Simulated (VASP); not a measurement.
# SrCaF4 (an interface model) in VASP: single point with PBEsol

Aim: the single point of SrCaF4 (an interface model) with PBEsol.

Program: VASP 6.6.1. These are calculated values, not measurements. Logs are shortened: lines on timing, memory, paths and dates and some standing lists are left out, and cuts for length are marked.

## (1) The cell of the first run

The cell holds layers of an interface, 12 atoms: a = 4.072 Å, b = 4.072 Å, c = 10.927 Å, α = 90.00°, β = 90.00°, γ = 90.00°.

## (2) Single point, PBEsol

INCAR reads:

```
SYSTEM = SrCaF4
  ALGO = Normal
  EDIFF = 1E-6
  ENCUT = 520
  GGA = PS
  GGA_COMPAT = .FALSE.
  ISIF = 2
  ISMEAR = -1
  LASPH = .TRUE.
  LCHARG = .TRUE.
  LELF = .TRUE.
  LREAL = .FALSE.
  LVHAR = .TRUE.
  LWAVE = .FALSE.
  NBANDS = 60
  NELM = 120
  PREC = Accurate
  SIGMA = 0.05
```

KPOINTS reads:

```
k-points
0
G
  6 6 2
  0 0 0
```

POSCAR reads:

```
SrCaF4
1.0
    2.8794790000      2.8794790000      0.0000000000
   -2.8794790000      2.8794790000      0.0000000000
    0.0000000000      0.0000000000     10.9270810000
F Ca Sr
8 2 2
Direct
    0.0000000000      0.5000000000      0.1182410000
    0.0000000000      0.5000000000      0.6047230000
    0.5000000000      0.0000000000      0.3547230000
    0.5000000000      0.0000000000      0.8682410000
    0.5000000000      0.0000000000      0.1182410000
    0.5000000000      0.0000000000      0.6047230000
    0.0000000000      0.5000000000      0.3547230000
    0.0000000000      0.5000000000      0.8682410000
    0.0000000000      0.0000000000      0.0000000000
    0.5000000000      0.5000000000      0.2364820000
    0.0000000000      0.0000000000      0.4729650000
    0.5000000000      0.5000000000      0.7364820000
```

Potentials or basis: VASP PAW PBE potentials, release 64 (F, Ca_sv, Sr_sv).

Run with:

```console
$ cat potpaw_PBE.64/F/POTCAR potpaw_PBE.64/Ca_sv/POTCAR potpaw_PBE.64/Sr_sv/POTCAR > POTCAR
$ mpirun -np 1 vasp_std > vasp.out
```

OUTCAR:

```text
SYSTEM = SrCaF4
   EDIFF = 1E-6
   ENCUT = 520
   GGA = PS
   ISIF = 2
   ISMEAR = -1
   LASPH = .TRUE.
   LREAL = .FALSE.
   NELM = 120
   PREC = Accurate

 ion  position               nearest neighbor table
   1  0.000  0.500  0.118-   9 2.41   9 2.41  10 2.41  10 2.41
   2  0.000  0.500  0.605-  11 2.49  11 2.49  12 2.49  12 2.49
   3  0.500  0.000  0.355-  10 2.41  10 2.41  11 2.41  11 2.41
   4  0.500  0.000  0.868-  12 2.49  12 2.49   9 2.49   9 2.49
   5  0.500  0.000  0.118-   9 2.41   9 2.41  10 2.41  10 2.41
   6  0.500  0.000  0.605-  11 2.49  11 2.49  12 2.49  12 2.49
   7  0.000  0.500  0.355-  10 2.41  10 2.41  11 2.41  11 2.41
   8  0.000  0.500  0.868-  12 2.49  12 2.49   9 2.49   9 2.49
   9  0.000  0.000  0.000-   1 2.41   5 2.41   1 2.41   5 2.41   4 2.49   8 2.49   4 2.49   8 2.49
                            12 4.07  12 4.07  12 4.07  12 4.07
  10  0.500  0.500  0.236-   3 2.41   7 2.41   3 2.41   7 2.41   5 2.41   5 2.41   1 2.41   1 2.41
                            11 3.87  11 3.87  11 3.87  11 3.87
  11  0.000  0.000  0.473-   3 2.41   7 2.41   7 2.41   3 2.41   2 2.49   6 2.49   2 2.49   6 2.49
                            10 3.87  10 3.87  10 3.87  10 3.87  12 4.07  12 4.07  12 4.07  12 4.07
  12  0.500  0.500  0.736-   4 2.49   8 2.49   4 2.49   8 2.49   6 2.49   6 2.49   2 2.49   2 2.49
                            11 4.07  11 4.07  11 4.07  11 4.07   9 4.07   9 4.07   9 4.07   9 4.07

  LATTYP: Found a simple tetragonal cell.
 ALAT       =     4.0721982544
 C/A-ratio  =     2.6833371848

  Lattice vectors:

 A1 = (   2.8794790000,   2.8794790000,   0.0000000000)
 A2 = (  -2.8794790000,   2.8794790000,   0.0000000000)
 A3 = (   0.0000000000,   0.0000000000,  10.9270810000)

Analysis of symmetry for initial positions (statically):
=====================================================================
 Subroutine PRICEL returns:
 Original cell was already a primitive cell.

 Routine SETGRP: Setting up the symmetry group for a
 simple tetragonal supercell.

 Subroutine GETGRP returns: Found  8 space group operations
 (whereof  8 operations were pure point group operations)
 out of a pool of 16 trial point group operations.

The static configuration has the point symmetry C_4v.

Analysis of symmetry for dynamics (positions and initial velocities):
=====================================================================
 Subroutine PRICEL returns:
 Original cell was already a primitive cell.

 Routine SETGRP: Setting up the symmetry group for a
[... 131 lines left out ...]
   PSTRESS=    0.0 pullay stress
   NELECT =      96.0000    total number of electrons
   NUPDOWN=      -1.0000    fix difference up-down
   EMIN   =  10.00;   EMAX   =-10.00  energy-range for DOS
   EFERMI =   0.00;   METHOD = LEGACY
   ISMEAR =    -1;   SIGMA  =   0.05  broadening in eV -4-tet -1-fermi 0-gaus
   EFERMI_NEDOS =   21; number of points for ismear=-14 and -15
   IALGO  =     38    algorithm
   IMIX   =      4    mixing-type and parameters
     AMIX     =   0.40;   BMIX     =  1.00
     AMIX_MAG =   1.60;   BMIX_MAG =  1.00
  volume/ion in A,a.u.               =      15.10       101.90
  Fermi-wavevector in a.u.,A,eV,Ry     =   1.324681  2.503284 23.875221  1.754779
  Thomas-Fermi vector in A             =   2.454198
   LORBIT       =      0    0 simple, 1 ext, 2 COOP (PROOUT), +10 PAW based schemes
   GGA     = PS    functional components
   LHFCALC =     F    Hartree Fock is set to
   AEXX    =    0.0000 exact exchange contribution
   IVDW    =     0    specifies the selected vdW correction
   LEPSILON=     F    determine dielectric tensor
   LRPA    =     F    only Hartree local field effects (RPA)
 non-spin polarized calculation
  energy-cutoff  :      520.00
  volume of cell :      181.20
 maximum number of plane-waves:      4913
   NGX = 15   NGY = 15   NGZ = 41

 number of electron      95.9999946 magnetization

 Free energy of the ion-electron system (eV)
  ---------------------------------------------------
  ext. energy  EPLUGINS =         0.00000000
  ---------------------------------------------------
  free energy    TOTEN  =       -70.53530731 eV

  energy without entropy =      -70.53530731  energy(sigma->0) =      -70.53530731

 E-fermi :  -0.0651     XC(G=0):  -9.5615

 val. band max:       -1.3475654626   @ k =   0.5000   0.5000   0.0000
 cond. band min:       5.1217875817   @ k =   0.0000   0.0000   0.0000
 fundamental gap:      6.4693530443
 Fermi energy:        -0.0650940951

 k-point     1 :       0.0000    0.0000    0.0000
  band No.  band energies     occupation
      1     -38.0087      2.00000
      2     -37.9390      2.00000
      3     -31.3261      2.00000
      4     -31.2341      2.00000
      5     -21.6531      2.00000
      6     -21.5459      2.00000
[... 1249 lines left out ...]
     59       8.5803      0.00000
     60       8.6116      0.00000

------------------------ aborting loop because EDIFF is reached ----------------------------------------

  FORCE on cell =-STRESS in cart. coord.  units (eV):
  Direction    XX          YY          ZZ          XY          YZ          ZX
  --------------------------------------------------------------------------------------
  -------------------------------------------------------------------------------------
  Total       -4.0250640     -4.0250640      1.5690296      0.0000000      0.0000000      0.0000000
  in kB      -35.5894587    -35.5894587     13.8732984      0.0000000      0.0000000      0.0000000
  external PRESSURE =     -19.1018730 kB  Pullay stress =       0.0000000 kB

 VOLUME and BASIS-vectors are now :
 -----------------------------------------------------------------------------
  energy-cutoff  :      520.00
  volume of cell :      181.20
      direct lattice vectors                 reciprocal lattice vectors
     2.879479000  2.879479000  0.000000000     0.173642524  0.173642524  0.000000000
    -2.879479000  2.879479000  0.000000000    -0.173642524  0.173642524  0.000000000
     0.000000000  0.000000000 10.927081000     0.000000000  0.000000000  0.091515749

 POSITION                                       TOTAL-FORCE (eV/Angst)
 -----------------------------------------------------------------------------------
     -1.43974      1.43974      1.29203         0.000000      0.000000     -0.156811
     -1.43974      1.43974      6.60786         0.000000      0.000000      0.086832
      1.43974      1.43974      3.87609        -0.000000     -0.000000     -0.484724
      1.43974      1.43974      9.48734         0.000000      0.000000      0.411789
      1.43974      1.43974      1.29203         0.000000      0.000000     -0.156811
      1.43974      1.43974      6.60786         0.000000      0.000000      0.086832
     -1.43974      1.43974      3.87609         0.000000     -0.000000     -0.484724
     -1.43974      1.43974      9.48734         0.000000      0.000000      0.411789
      0.00000      0.00000      0.00000         0.000000     -0.000000     -0.780302
      0.00000      2.87948      2.58406        -0.000000     -0.000000     -0.058496
      0.00000      0.00000      5.16813        -0.000000     -0.000000      1.077793
      0.00000      2.87948      8.04760        -0.000000     -0.000000      0.046837
 -----------------------------------------------------------------------------------
    total drift:                                0.000000      0.000000      0.001926

  FREE ENERGIE OF THE ION-ELECTRON SYSTEM (eV)
  ---------------------------------------------------
  free  energy   TOTEN  =       -70.5353073138 eV

  energy  without entropy=      -70.5353073138  energy(sigma->0) =      -70.53530731
```

OSZICAR:

```text
N       E                     dE             d eps       ncg     rms          rms(c)
DAV:   1     0.914256686778E+03    0.91426E+03   -0.52305E+04  2400   0.159E+03
DAV:   2    -0.183256843369E+01   -0.91609E+03   -0.89019E+03  2960   0.423E+02
DAV:   3    -0.728298590490E+02   -0.70997E+02   -0.70703E+02  3132   0.122E+02
DAV:   4    -0.753567699603E+02   -0.25269E+01   -0.25233E+01  3808   0.200E+01
DAV:   5    -0.754433042602E+02   -0.86534E-01   -0.86521E-01  3432   0.305E+00    0.279E+01
DAV:   6    -0.704998051353E+02    0.49435E+01   -0.24044E+01  2940   0.193E+01    0.222E+01
DAV:   7    -0.704810322177E+02    0.18773E-01   -0.13050E+00  3520   0.503E+00    0.108E+01
DAV:   8    -0.705096828931E+02   -0.28651E-01   -0.12866E-01  2968   0.245E+00    0.104E+00
DAV:   9    -0.705273027043E+02   -0.17620E-01   -0.37664E-02  3360   0.950E-01    0.416E-01
DAV:  10    -0.705349071773E+02   -0.76045E-02   -0.93852E-03  2816   0.535E-01    0.196E-01
DAV:  11    -0.705352926070E+02   -0.38543E-03   -0.20275E-03  3392   0.253E-01    0.573E-02
DAV:  12    -0.705353492198E+02   -0.56613E-04   -0.58550E-04  3152   0.180E-01    0.495E-02
DAV:  13    -0.705352897653E+02    0.59455E-04   -0.30811E-04  3488   0.122E-01    0.223E-02
DAV:  14    -0.705353063034E+02   -0.16538E-04   -0.98077E-05  2848   0.611E-02    0.151E-02
DAV:  15    -0.705353066114E+02   -0.30803E-06   -0.11488E-05  3296   0.181E-02    0.916E-03
DAV:  16    -0.705353073138E+02   -0.70242E-06   -0.82642E-06  2448   0.171E-02
   1 F= -.70535307E+02 E0= -.70535307E+02  d E =-.597368E-11
```

Run time: 7.2 min. Hardware: 1 thread of Intel Xeon 8259CL, shared host; peak memory 0.37 GiB.

Results:

```
Free energy            : -70.5353 eV
Pressure               : -1.9 GPa
Largest force          : 1.078 eV/Å
Band gap on the k mesh : 6.47 eV
```

Forces in eV/Å, atoms in the order of the input:
```
F    0.000  0.000 -0.157
F    0.000  0.000  0.087
F    0.000  0.000 -0.485
F    0.000  0.000  0.412
F    0.000  0.000 -0.157
F    0.000  0.000  0.087
F    0.000  0.000 -0.485
F    0.000  0.000  0.412
Ca   0.000  0.000 -0.780
Ca   0.000  0.000 -0.058
Sr   0.000  0.000  1.078
Sr   0.000  0.000  0.047
```

Stress tensor (GPa, compression positive):
```
-3.56  0.00  0.00
 0.00 -3.56  0.00
 0.00  0.00  1.39
```

Levels at points of the mesh, in eV from the valence-band top:
```
           k point  band 44  band 45  band 46  band 47  band 48  band 49  band 50  band 51  band 52  band 53
(0.00, 0.00, 0.00)    -0.18    -0.15    -0.08    -0.08     0.00     6.47     7.56     8.18     8.27     8.28
(0.50, 0.00, 0.00)    -0.63    -0.60    -0.49    -0.14    -0.09     7.85     7.98     8.51     8.61     8.86
(0.50, 0.50, 0.00)    -0.27    -0.24    -0.12    -0.03     0.00     7.47     7.47     8.14     8.31     8.58
(0.00, 0.00, 0.50)    -0.27    -0.18    -0.18    -0.08    -0.08     6.85     7.26     7.66     8.10     8.28
(0.50, 0.00, 0.50)    -0.57    -0.50    -0.40    -0.33    -0.21     7.93     8.08     8.51     8.61     8.84
(0.50, 0.50, 0.50)    -0.41    -0.23    -0.11    -0.04     0.00     7.51     7.52     8.03     8.19     8.58
```

Caveat: the PAW data sets were made with another functional, which shifts forces and pressure a little.
